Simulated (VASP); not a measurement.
HBr, 2 atoms in the cell. Symmetry: I4/mmm, No. 139, tetragonal system. The conventional cell has a = 3.645 Å, b = 3.645 Å, c = 3.327 Å, α = 90.00°, β = 90.00°, γ = 90.00°. Within 2.2 Å of H (site symmetry 4/mmm) lie 2 Br at 1.66 Å. Br (site symmetry 4/mmm) has 2 H at 1.66 Å within 2.2 Å. 

* Program: VASP 6.6.1
* Task: vibrations by perturbation theory
* Functional: LDA
* Potentials or basis: VASP PAW LDA potentials, release 64 (H, Br)
* Cutoff: 520 eV
* k mesh: 16 × 16 × 16
* Occupations: fermi-dirac, width 0.15 eV
* Spin: no spin polarisation
* Dipole correction: no
* Further INCAR settings: ALGO = Normal; EDIFF = 1e-08; NBANDS = 11; IBRION = 8; NSW = 1

Potentials or basis: VASP PAW LDA potentials, release 64 (H, Br).

Run with:

```bash
$ cat potpaw_LDA.64/H/POTCAR potpaw_LDA.64/Br/POTCAR > POTCAR
$ mpirun -np 1 vasp_std > vasp.out
```

Hardware: 1 thread of Intel(R) Xeon(R) Platinum 8259CL CPU @ 2.50GHz (Skylake/Cascade Lake), with other jobs on the host.

**Question.** Estimate the wall time of this run.

**Answer.** It took 8.2 min on 1 thread of Intel(R) Xeon(R) Platinum 8259CL CPU @ 2.50GHz (Skylake/Cascade Lake) (shared host), peak memory 0.53 GiB. Counts: scf iterations 54, k points 349.
